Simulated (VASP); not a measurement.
## Ga2SbP: single point with PBE

The system is Ga2SbP.

```
P Sb Ga
1.0
     2.05021    1.18369    6.71188
    -2.05021    1.18369    6.71188
     0.00000   -2.36738    6.71188
P Sb Ga
1 1 2
Cartesian
  0.0000 0.0000 0.0062
  0.0000 0.0000 10.0760
  0.0000 0.0000 12.7254
  0.0000 0.0000 2.3619
```

| Property | Result |
| --- | --- |
| Program | VASP 6.6.1 |
| Task | single point |
| Functional | PBE |
| Potentials or basis | VASP PAW PBE potentials, release 64 (P, Sb, Ga_d) |
| Cutoff | 500 eV |
| k mesh | 6 × 6 × 6 |
| Occupations | fermi-dirac, width 0.02 eV |
| Spin | no spin polarisation |

```json
{
 "Pressure": "2.3 GPa",
 "Largest force": "0.108 eV/Å",
 "Band gap on the k mesh": "zero (bands 18 and 19 overlap by 0.09 eV)"
}
```

Forces in eV/Å, atoms in the order of the input:
```
P    0.000  0.000 -0.081
Sb   0.000  0.000  0.091
Ga   0.000  0.000  0.098
Ga   0.000  0.000 -0.108
```

Levels at points of the mesh, in eV from the Fermi level:
```tsv
k point	band 14	band 15	band 16	band 17	band 18	band 19	band 20	band 21	band 22	band 23
(0.00, 0.00, 0.00)	-1.92	-1.92	-0.61	-0.40	0.07	0.07	1.36	2.82	2.82	3.03
(0.50, 0.00, 0.00)	-6.36	-3.75	-3.43	-2.93	-1.83	1.11	2.07	3.73	4.04	5.28
(0.50, 0.50, 0.00)	-6.81	-3.19	-3.09	-1.52	-1.31	0.36	0.92	1.11	3.76	3.87
(0.50, 0.50, 0.50)	-4.28	-1.83	-1.83	-0.28	-0.28	0.11	1.95	3.48	3.48	4.04
```

It took 3.8 min on 1 thread of Intel Xeon 8481C, with other jobs on the host, peak memory 0.44 GiB.

Caveat: semilocal functionals underestimate gaps, and a narrow one can read as zero; spin-orbit coupling is left out, which moves the levels of the heavy elements.
